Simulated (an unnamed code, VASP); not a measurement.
# Two plane-wave programs on TePb

The input POSCAR:

```
TePb
1.0
   -0.1328311875      3.2330407668      3.2330407668
    3.2330407668     -0.1328311875      3.2330407668
    3.2330407668      3.2330407668     -0.1328311875
Pb Te
1 1
Direct
    0.0000000000      0.0000000000      0.0000000000
    0.5000000000      0.5000000000      0.5000000000
```

INCAR.step1

```
  PREC = Accurate
  ENCUT = 520
  ISMEAR = 0
  SIGMA = 0.01
  LREAL = False
  LASPH = True
  NELM = 80
  NBANDS = 17
  GGA = PE
  ALGO = Normal
  EDIFF = 1E-4
  LWAVE = True
  LCHARG = False
```

The input INCAR.step2:

```
  PREC = Accurate
  ENCUT = 520
  EDIFF = 1E-6
  ISMEAR = 0
  SIGMA = 0.01
  LREAL = False
  LASPH = True
  NELM = 80
  ALGO = Normal
  ISIF = 2
  LWAVE = False
  LCHARG = False
  METAGGA = R2SCAN
  LMIXTAU = True
  NBANDS = 17
  ISTART = 1
```

The input KPOINTS:

```
Automatic mesh
0
Gamma
  8 8 8
```

Input for the unnamed code:

```yaml
crystal:
  lattice:
    - [-0.1328311875, 3.2330407668, 3.2330407668]
    - [3.2330407668, -0.1328311875, 3.2330407668]
    - [3.2330407668, 3.2330407668, -0.1328311875]
  atoms:
    - { symbol: Pb, position: [0.0, 0.0, 0.0] }
    - { symbol: Te, position: [0.5, 0.5, 0.5] }
kpoints:
  mp_grid: { grid: [8, 8, 8] }
  band_path:
    path:
      - [0.0, 0.0, 0.0]
      - [0.5, 0.0, 0.5]
      - [0.625, 0.25, 0.625]
      - [0.375, 0.375, 0.75]
      - [0.5, 0.5, 0.5]
      - [0.5, 0.25, 0.75]
      - [0.0, 0.0, 0.5]
    npoints: 1
hamiltonian:
  xc: r2scan
scf:
  occupations: { method: fixed }
  n_extra_bands: 4
output:
  forces: true
  stress: true
  eigenvalues: true
  write_density: true
  write_potential: true
  elf: true
  volumetric_format: npy
```

Change from the starting cell: epitaxial_111 strain +3.0%.

Alike in both runs: task single point; functional r2SCAN; k mesh 8 × 8 × 8; no spin polarisation.

|  | VASP | unnamed code |
| --- | --- | --- |
| version | VASP 6.6.1 | unnamed code |
| potentials or method | VASP PAW PBE potentials, release 64 (Pb_d, Te) | plane waves, PAW |
| plane-wave cutoff (eV) | 520 | 500 |
| occupations | gaussian, width 0.01 eV | fixed |
| valence electrons in the cell | 20 | 30 |

|  | VASP | unnamed code | unnamed code less VASP |
| --- | --- | --- | --- |
| gap on the k mesh at the Fermi level (eV) | 0.75 | 0.75 | -0.002 |
| pressure (GPa) | -1.2 | -1.1 | +0.02 |
| traceless stress, the component that is largest in VASP (GPa) | 0.58 | 0.58 | 0.000 |

VASP's potentials were made for PBE, not for r2SCAN. VASP's potentials hold 20 valence electrons a cell and the unnamed code's 30, so a difference there can come from the potentials and not from the codes.

Neither program's run includes spin-orbit coupling.

Run times:

- unnamed code: 5.1 s of wall time on 2 threads of an AMD EPYC 7R13 (Zen 3), started by `dft run input.yaml --threads 2 --pin off --max-ram 18432MiB --backend cpu --events-out ev --progress --plain --runs-dir out`.

Each run was timed once on a shared host, so it is rough. A run may also have computed things that aren't shown. The unnamed code was a development build. These times show the scale of the cost.
